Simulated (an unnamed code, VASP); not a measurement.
Two plane-wave programs on K

```xyz
1
Lattice="-1.9477 1.9477 1.8330 1.9477 -1.9477 1.8330 1.9477 1.9477 -1.8330" Properties=species:S:1:pos:R:3 pbc="T T T"
K     0.0000    0.0000    0.0000
```

Alike in both runs: task relaxation of cell and atoms; functional PBEsol; k mesh 8 × 8 × 8; occupations gaussian, width 0.1 eV; no spin polarisation.

|  | VASP | unnamed code |
| --- | --- | --- |
| version | VASP 6.6.1 | unnamed code |
| potentials or method | VASP PAW PBE potentials, release 64 (K_sv) | scalar-relativistic, plane waves, PAW |
| plane-wave cutoff (eV) | 500 | 420 |
| valence electrons in the cell | 9 | 9 |

|  | VASP | unnamed code | unnamed code less VASP |
| --- | --- | --- | --- |
| gap on the k mesh at the Fermi level, each at its own relaxed structure (eV) | none | none | - |
| relaxed volume (Å³/atom) | 68.42 | 70.20 | +1.785 |
| relaxed length of the cell vector where the two differ most in proportion (Å) | 4.466 | 4.505 | +0.0393 |

VASP's potentials were made for PBE, not for PBEsol. A gap of «none» marks a metal or a gap that the smearing closes.

Noted on VASP's run: the volume moved by over 15 %.

Cost of the runs:

- unnamed code: 7.8 s of wall time on 1 thread of an Intel Xeon 6975P-C (Granite Rapids), started by `dft run input.yaml --threads 1 --pin off --max-ram 2560MiB --backend cpu --events-out ev --progress --plain --runs-dir out`.

Each time is that of a single run on a shared host, so it is rough. The unnamed code's time covers its whole relaxation, of 12 steps. The unnamed code was a development build.
